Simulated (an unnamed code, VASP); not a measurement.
# One calculation of Ga3Se, two programs

```xyz
4
Lattice="4.4336 0.2070 -0.2072 0.2070 4.4328 0.2067 -0.2072 0.2067 4.4319" Properties=species:S:1:pos:R:3 pbc="T T T"
Ga    0.2919    2.3609    2.4441
Ga    2.1468   -0.0100    2.2369
Ga    2.3550    2.3605    0.3824
Se   -0.2732    0.3478   -0.1830
```

Alike in both runs: functional PBE; k mesh 6 × 6 × 6; occupations gaussian, width 0.1 eV; no spin polarisation.

The unnamed code relaxed the structure, and its values are those at the end. VASP's run is a single point on that final structure, the one shown.

|  | VASP | unnamed code |
| --- | --- | --- |
| version | VASP 6.6.1 | unnamed code |
| potentials or method | VASP PAW PBE potentials, release 64 (Ga_d, Se), cutoff 520 eV | scalar-relativistic, plane waves, PAW |
| valence electrons in the cell | 45 | 55 |

The unnamed code gave:

- gap on the k mesh at the Fermi level (eV): none
- pressure (GPa): 0.0
- rms of the force components (eV/Å): 0.000

Question: Estimate VASP's values.

Answer: gap on the k mesh at the Fermi level (eV): none; pressure (GPa): 0.1; rms of the force components (eV/Å): 0.006.

A gap of «none» marks a metal or a gap that the smearing closes. With one functional, cell and mesh, what is left measures potentials, basis and numerics. VASP's potentials hold 45 valence electrons a cell and the unnamed code's 55, so a difference there can come from the potentials and not from the codes.

Cost of the runs:

|  | unnamed code | VASP |
| --- | --- | --- |
| wall time | 8.9 min | not given |
| run on | 1 thread | 1 core |
| processor | Arm Neoverse V2 | Intel Xeon 6975P-C (Granite Rapids) |
| launch command | `dft run input.yaml --threads 1 --pin off --max-ram 2560MiB --backend cpu --events-out ev --progress --plain --runs-dir out` | `mpirun -np 1 vasp_std > vasp.out` |

Each run was timed once on a shared host, so it is rough. The unnamed code's time covers its whole relaxation, of 15 steps. The unnamed code was a development build.
